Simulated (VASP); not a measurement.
Runs of VASP 6.6.1 on SnSe2. The structure is trigonal, space group R3m (No. 160). Conventional cell: a = 3.790 Å, b = 3.790 Å, c = 18.081 Å, α = 90.00°, β = 90.00°, γ = 120.00°. Sn (site symmetry 3m) has 6 Se at 2.77 to 2.78 Å and 6 Sn at 3.79 Å within 3.8 Å. Se (site symmetry 3m) has 3 Sn at 2.78 Å and 10 Se at 3.41 to 3.79 Å within 3.8 Å. Within 3.8 Å of Se (site symmetry 3m) lie 3 Sn at 2.77 Å and 10 Se at 3.41 to 3.79 Å. 

```tsv
level	cutoff (eV)	smearing	gap on the mesh (eV)	pressure (GPa)	largest force (eV/Å)
PBE	500	gaussian 0.001 eV	none	2.8	0.34
PBE	500	methfessel-paxton 0.001 eV	none	2.8	0.34
r2SCAN	550	fermi-dirac 0.02 eV	none	(a)	0.05
PBE+D3(BJ)	500	fermi-dirac 0.02 eV	none	0.3	0.34
PBE	500	fermi-dirac 0.2 eV	none	3.2	0.41
```

Alike in all rows: task single point; potentials or basis VASP PAW PBE potentials, release 64 (Sn_d, Se); no spin polarisation; cell as given; k mesh 6 × 6 × 6.

Task: Estimate the missing entries.

Result: (a) 1.1.

Caveats: semilocal functionals underestimate gaps, and a narrow one can read as zero; spin-orbit coupling is left out, which moves the levels of the heavy elements; the PAW data sets were made with another functional, which shifts forces and pressure a little (at least some runs); the cell stands under pressure (at least some runs).

A k mesh can miss the band edges, and the runs leave out spin-orbit coupling on Se, Sn.

A gap of «none» marks levels without a gap at the run's occupations.

Wall-clock times with 3 atoms in the input: PBE+D3(BJ) single point, 68 s; PBE single point (3 runs), 82 to 88 s each; r2SCAN single point, 4.7 min. They ran on one MPI rank of Intel Xeon (Emerald Rapids) or Intel Xeon 8481C. Launch command: `mpirun -np 1 vasp_std > vasp.out`. The times give a sense of scale, and aren't a controlled comparison. The hosts were shared with other jobs.
